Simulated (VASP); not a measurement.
Set up this calculation in VASP 6.6.1, as the native input.

```
Task                   : single point
Functional             : LDA
Potentials or basis    : VASP PAW LDA potentials, release 64 (Ga_d)
Cutoff                 : 500 eV
k mesh                 : 16 × 16 × 16
Occupations            : fermi-dirac, width 0.05 eV
Spin                   : no spin polarisation
Dipole correction      : no
Further INCAR settings : ALGO = Normal; EDIFF = 1e-06; NBANDS = 12
```

The structure of Ga lies in POSCAR:

```
Ga
1.0
   -1.5873630470      1.5873630470      1.5873630470
    1.5873630470     -1.5873630470      1.5873630470
    1.5873630470      1.5873630470     -1.5873630470
Ga
1
Direct
    0.0000000000      0.0000000000      0.0000000000
```

This isn't the form of Ga at room conditions, which is orthorhombic.

The input as run:

INCAR

```
SYSTEM = Ga
  PREC = Accurate
  ENCUT = 500
  EDIFF = 1E-6
  ISMEAR = -1
  SIGMA = 0.05
  LREAL = .FALSE.
  LASPH = .TRUE.
  NELM = 120
  ALGO = Normal
  ISIF = 2
  LWAVE = .FALSE.
  LCHARG = .FALSE.
  NBANDS = 12
  GGA_COMPAT = .FALSE.
```

KPOINTS

```
Automatic mesh
0
G
  16 16 16
  0 0 0
```

Potentials or basis: VASP PAW LDA potentials, release 64 (Ga_d).

Run with:

```console
$ cat potpaw_LDA.64/Ga_d/POTCAR > POTCAR
$ mpirun -np 1 vasp_std > vasp.out
```

It gave:

| Quantity | Value |
| --- | --- |
| Pressure | 6.6 GPa |
| Band gap on the k mesh | zero (an odd number of electrons rules out a gap without spin polarisation) |

Caveat: the cell stands under pressure.

Wall time 10 s on 1 thread of Intel Xeon 8481C, on a shared host, peak memory 0.13 GiB.
